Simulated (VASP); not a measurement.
# B64SbN63 (a cell with a defect) in VASP: a series of runs, part 2 of 3

VASP 6.6.1.

## 3. Single point, PBE, collinear spin

INCAR

```
ALGO     = Normal         # electronic algorithm
EDIFF    = 1E-6           # SCF threshold, eV
ENCUT    = 520            # plane-wave cutoff, eV
GGA      = PE             # functional
GGA_COMPAT= F            
ISIF     = 2              # what is computed and relaxed
ISMEAR   = 0              # smearing method
ISPIN    = 2              # spin polarisation
ISYM     = -1           
KPAR     = 1            
LASPH    = T              # aspherical terms in the spheres
LCHARG   = F              # write CHGCAR
LORBIT   = 11             # projections on sites
LREAL    = Auto         
LWAVE    = F              # write WAVECAR
MAGMOM   = 0 0 0 0 0 0 0.01 0 0 0 0 0 0 0 0 0 0 0 0 0 0 0 0.03 0 0 0 0.03 0.04 0 0 0 0 0 0 0.01 0 0 0 0.01 0 0 0 0.03 0 0 0 0.01 0 0 0 0 0 0 0 0.01 0 0 0 0 0 0 0 0 0 0 0 0 0 0 0 0 0 0 0 0 0 0 0 0 0 0 0 0 0 0 0 0.01 0 0 0 0 0 0 0 0 0 0 0 0 0 0 0 0 0 0 0.01 0 0 0 0 0 0 0 0 0 0 0 0 0 0 0 0 0 0 0 0 0 0.02 # initial moments
NBANDS   = 330            # bands
NELECT   = 513.0        
NELM     = 200            # most SCF steps
NUPDOWN  = 1.0            # fixed moment
PREC     = Accurate       # precision mode
SIGMA    = 0.01           # smearing width, eV
```

KPOINTS

```
explicit points
1
Reciprocal
  0.25000000   0.25000000   0.25000000 1
```

POSCAR

```
B64SbN63
1.0
    9.9533750461     -0.0000000029      0.0000000000
   -4.9766875206      8.6198756448      0.0000000000
    0.0000000000      0.0000000000     12.9909657500
B N Sb
64 63 1
Direct
    0.0829530788      0.1665269802      0.1310613040
    0.1670663297      0.0822282686      0.3669618032
    0.0834527867      0.1641999785      0.6000294098
    0.1638671888      0.0841340769      0.8833607140
    0.0828647358      0.4163378761      0.1341503384
    0.1673024844      0.3323550623      0.3695663809
[... 120 lines left out ...]
    0.9179999244      0.8318408923      0.6057581261
    0.4172396866      0.5818862840      0.7310146998
```

Potentials or basis: VASP PAW PBE potentials, release 64 (B, N, Sb).

Started as:

```console
cat potpaw_PBE.64/B/POTCAR potpaw_PBE.64/N/POTCAR potpaw_PBE.64/Sb/POTCAR > POTCAR
mpirun -np 4 vasp_std > vasp.out
```

OUTCAR:

```text
EDIFF = 1E-6
   ENCUT = 520
   GGA = PE
   ISIF = 2
   ISMEAR = 0
   ISPIN = 2
   ISYM = -1
   LASPH = T
   LORBIT = 11
   LREAL = Auto
   NELECT = 513.0
   NELM = 200
   NUPDOWN = 1.0
   PREC = Accurate

 ion  position               nearest neighbor table
   1  0.083  0.167  0.131-  70 1.44  66 1.44 113 1.44
   2  0.167  0.082  0.367-  65 1.44  81 1.44  77 1.44
   3  0.083  0.164  0.600-  72 1.42 115 1.43  68 1.44
   4  0.164  0.084  0.883-  67 1.44  83 1.44  79 1.44
   5  0.083  0.416  0.134-  70 1.44  74 1.44 117 1.44
   6  0.167  0.332  0.370-  85 1.43  69 1.44  65 1.44
[... 19 lines left out ...]
  26  0.417  0.582  0.373-  89 1.44 104 1.44  85 1.44
  27  0.329  0.670  0.617-  76 1.44  95 1.44 128 2.13
  28  0.414  0.584  0.914-  91 1.48 106 1.48  87 1.48 128 2.38
  29  0.333  0.916  0.131-  93 1.43  82 1.44  78 1.44
  30  0.417  0.832  0.370-  89 1.43 108 1.44  92 1.44
  31  0.335  0.916  0.601-  95 1.43  84 1.43  80 1.44
  32  0.413  0.834  0.902-  91 1.44  94 1.44 110 1.45
  33  0.583  0.166  0.129-  97 1.44 101 1.44  82 1.44
[... 1010 lines left out ...]
  in kB      130.0977115    126.4701846     81.2752923     -3.1060674      0.0934883     -0.0986037
  external PRESSURE =     112.6143961 kB  Pullay stress =       0.0000000 kB

 VOLUME and BASIS-vectors are now :
 -----------------------------------------------------------------------------
  energy-cutoff  :      520.00
  volume of cell :     1114.58
      direct lattice vectors                 reciprocal lattice vectors
     9.953375046 -0.000000003  0.000000000     0.100468434  0.058005477  0.000000000
    -4.976687521  8.619875645  0.000000000     0.000000000  0.116010954  0.000000000
     0.000000000  0.000000000 12.990965750     0.000000000  0.000000000  0.076976571

 POSITION                                       TOTAL-FORCE (eV/Angst)
 -----------------------------------------------------------------------------------
     -0.00309      1.43544      1.70261        -0.003245      0.001376     -0.001759
      1.25365      0.70880      4.76719         0.000122     -0.000110      0.001226
      0.01346      1.41538      7.79496         0.005346     -0.010061     -0.000678
      1.21232      0.72523     11.47571        -0.002502      0.006549     -0.003819
     -1.24720      3.58878      1.74274        -0.000092     -0.001509      0.002013
      0.01120      2.86486      4.80102         0.006395      0.007680      0.000575
[... 120 lines left out ...]
      4.99739      7.17037      7.86938        -0.007566     -0.006437     -0.003634
      1.25708      5.01579      9.49659        -0.006266      0.002735      0.276355
 -----------------------------------------------------------------------------------
    total drift:                                0.018404     -0.001182     -0.005069

  FREE ENERGIE OF THE ION-ELECTRON SYSTEM (eV)
  ---------------------------------------------------
  free  energy   TOTEN  =     -1103.4555666914 eV

  energy  without entropy=    -1103.4555666914  energy(sigma->0) =    -1103.45556669

 total charge

# of ion       s       p       d       tot
------------------------------------------
    1        0.755   1.452   0.000   2.207
    2        0.755   1.455   0.000   2.210
    3        0.758   1.470   0.000   2.227
    4        0.754   1.452   0.000   2.206
    5        0.754   1.453   0.000   2.207
    6        0.754   1.448   0.000   2.202
[... 120 lines left out ...]
  127        1.229   2.813   0.000   4.042
  128        1.150   1.583   0.079   2.811
--------------------------------------------------
tot        126.762 271.304   0.079 398.145

 magnetization (x)

# of ion       s       p       d       tot
------------------------------------------
    1        0.000   0.000   0.000   0.000
    2        0.000   0.002   0.000   0.002
    3        0.000   0.003   0.000   0.003
    4        0.000   0.003   0.000   0.003
    5        0.000   0.002   0.000   0.002
    6        0.000   0.001   0.000   0.001
[... 120 lines left out ...]
  127        0.000   0.001   0.000   0.001
  128       -0.004   0.030   0.012   0.038
--------------------------------------------------
tot          0.030   0.459   0.012   0.500
```

stdout:

```text
POSCAR found type information on POSCAR B N Sb
 POSCAR found :  3 types and     128 ions
 scaLAPACK will be used
 LDA part: xc-table for (Slater+PW92), standard interpolation
 -----------------------------------------------------------------------------
|                                                                             |
|           W    W    AA    RRRRR   N    N  II  N    N   GGGG   !!!           |
|           W    W   A  A   R    R  NN   N  II  NN   N  G    G  !!!           |
|           W    W  A    A  R    R  N N  N  II  N N  N  G       !!!           |
|           W WW W  AAAAAA  RRRRR   N  N N  II  N  N N  G  GGG   !            |
|           WW  WW  A    A  R   R   N   NN  II  N   NN  G    G                |
|           W    W  A    A  R    R  N    N  II  N    N   GGGG   !!!           |
|                                                                             |
|     The number of bands has been changed from the values supplied in        |
|     The orbitals not found in the WAVECAR file will be initialized with     |
|     random numbers, which is usually adequate. For correlated               |
|     calculations, however, you should redo the groundstate calculation.     |
|     I found NBANDS = 330. Now, NBANDS = 332.                                |
|                                                                             |
 -----------------------------------------------------------------------------

 POSCAR, INCAR and KPOINTS ok, starting setup
 FFT: planning ... GRIDC
 FFT: planning ... GRID_SOFT
 FFT: planning ... GRID
 WAVECAR not read
 entering main loop
 the old and the new charge density differ
 old charge density:   512.00000 new  513.00000
    0.643E+01
```

Run time: 22 min. Hardware: 4 MPI ranks of AMD EPYC, shared host; peak memory 0.67 GiB.

Results:

```
Free energy                                           : -1103.4556 eV
Largest force                                         : 0.276 eV/Å
Net moment                                            : 1.00 μB per cell
Site moments                                          : B +0.00, +0.02, +0.01, -0.00, +0.07 (each value once); N -0.00, +0.00, +0.01 (each value once); Sb +0.04 μB
Valence electrons inside the program's atomic spheres : B 2.21, 2.23, 2.20, 2.19, 2.22, 2.07, 2.18, 2.06, 2.11 (each value once); N 4.05, 4.04, 4.02, 4.06 (each value once); Sb 2.81
```

Forces in eV/Å, atoms in the order of the input:
```
B   -0.003  0.001 -0.002
B    0.000  0.000  0.001
B    0.005 -0.010 -0.001
B   -0.003  0.007 -0.004
B    0.000 -0.002  0.002
B    0.006  0.008  0.001
B    0.008  0.002 -0.005
B    0.005 -0.004  0.006
B    0.002 -0.005 -0.003
B    0.008  0.002 -0.001
B   -0.003  0.019  0.001
B    0.008  0.005  0.005
B   -0.002  0.000 -0.003
B   -0.003  0.004  0.002
B   -0.002 -0.003  0.004
B   -0.001 -0.001 -0.004
B    0.002  0.003 -0.002
B   -0.004  0.002  0.000
B   -0.009 -0.018 -0.002
B   -0.002  0.006 -0.003
B    0.000  0.009  0.003
B   -0.009  0.008  0.001
B    0.001 -0.078 -0.097
B   -0.017 -0.001  0.009
B    0.009 -0.003 -0.002
B   -0.002 -0.002 -0.004
B   -0.083  0.045 -0.087
B    0.009 -0.009  0.042
B    0.007 -0.001 -0.002
B    0.003 -0.006 -0.001
B   -0.017 -0.008  0.000
B    0.000 -0.006  0.005
B    0.004 -0.004 -0.002
B   -0.002 -0.004 -0.001
B   -0.005 -0.005  0.002
B    0.005  0.011 -0.004
B   -0.004  0.002  0.000
B   -0.006  0.003 -0.001
B   -0.003  0.006 -0.007
B    0.015 -0.007 -0.005
B   -0.007 -0.002  0.001
B   -0.009  0.003  0.001
B    0.080  0.041 -0.096
B   -0.001  0.016  0.008
B    0.001 -0.001  0.002
B   -0.005 -0.006  0.001
B    0.005 -0.006 -0.009
B    0.010  0.007  0.004
B   -0.001 -0.001 -0.002
B    0.000  0.000  0.000
B    0.012 -0.009  0.002
B    0.002 -0.006 -0.003
B    0.004  0.000 -0.003
B    0.001  0.002 -0.001
B    0.000  0.005  0.003
B   -0.010 -0.008 -0.004
B   -0.002 -0.002 -0.002
B   -0.004  0.003 -0.001
B    0.009  0.022 -0.001
B   -0.008 -0.003 -0.003
B   -0.003  0.000 -0.002
B    0.000  0.001  0.001
B    0.014 -0.004  0.000
B   -0.011 -0.001 -0.004
N   -0.004 -0.002  0.002
N    0.001 -0.002  0.001
N   -0.001  0.002 -0.001
N    0.003  0.010  0.002
N   -0.006 -0.003 -0.001
N    0.002 -0.002 -0.003
N   -0.001  0.005 -0.002
N   -0.007  0.013  0.001
N   -0.002 -0.002  0.000
N   -0.006  0.000  0.001
N   -0.003  0.000  0.001
N    0.009 -0.014 -0.001
N    0.002 -0.001  0.001
N   -0.002  0.001  0.001
N    0.007 -0.003 -0.001
N    0.007 -0.003 -0.007
N    0.003 -0.004  0.003
N   -0.002  0.001  0.001
N    0.008  0.000 -0.003
N    0.010  0.005 -0.001
N   -0.001 -0.005  0.003
N    0.003 -0.004  0.000
N    0.011  0.005 -0.020
N    0.006  0.009  0.004
N   -0.006  0.003 -0.001
N    0.002 -0.001  0.000
N   -0.006 -0.001  0.001
N   -0.001  0.001  0.000
N   -0.003  0.004  0.002
N   -0.001  0.004  0.002
N    0.014  0.007  0.003
N    0.004  0.000  0.001
N   -0.001  0.001  0.000
N   -0.004  0.000  0.000
N   -0.002  0.001  0.000
N    0.008 -0.005  0.004
N   -0.001  0.001  0.000
N    0.004 -0.002 -0.003
N    0.003 -0.002  0.006
N    0.006  0.003  0.001
N    0.005 -0.003  0.002
N    0.001 -0.017 -0.017
N   -0.015 -0.014  0.006
N    0.000  0.005  0.000
N    0.003  0.000 -0.001
N   -0.006 -0.003 -0.003
N   -0.020  0.001  0.004
N   -0.001  0.001  0.002
N    0.004  0.000  0.001
N   -0.004  0.003 -0.004
N   -0.011  0.008 -0.002
N    0.002 -0.002  0.002
N    0.001  0.001  0.000
N   -0.002  0.003  0.002
N   -0.004  0.000  0.000
N    0.005 -0.002  0.003
N    0.001  0.002  0.001
N    0.004 -0.008 -0.002
N    0.001 -0.013 -0.001
N    0.000  0.003  0.002
N    0.003  0.000  0.002
N   -0.001 -0.001  0.000
N   -0.008 -0.006 -0.004
Sb  -0.006  0.003  0.276
```

Caveat: the cell carries a net charge on a neutralising background, which shifts energy and pressure; the cell is charged against a uniform background, so pressure and absolute levels hang on convention; the total moment is fixed, so each spin has its own Fermi level and the state may be an excited one.

(Continued in part 3 of 3.)
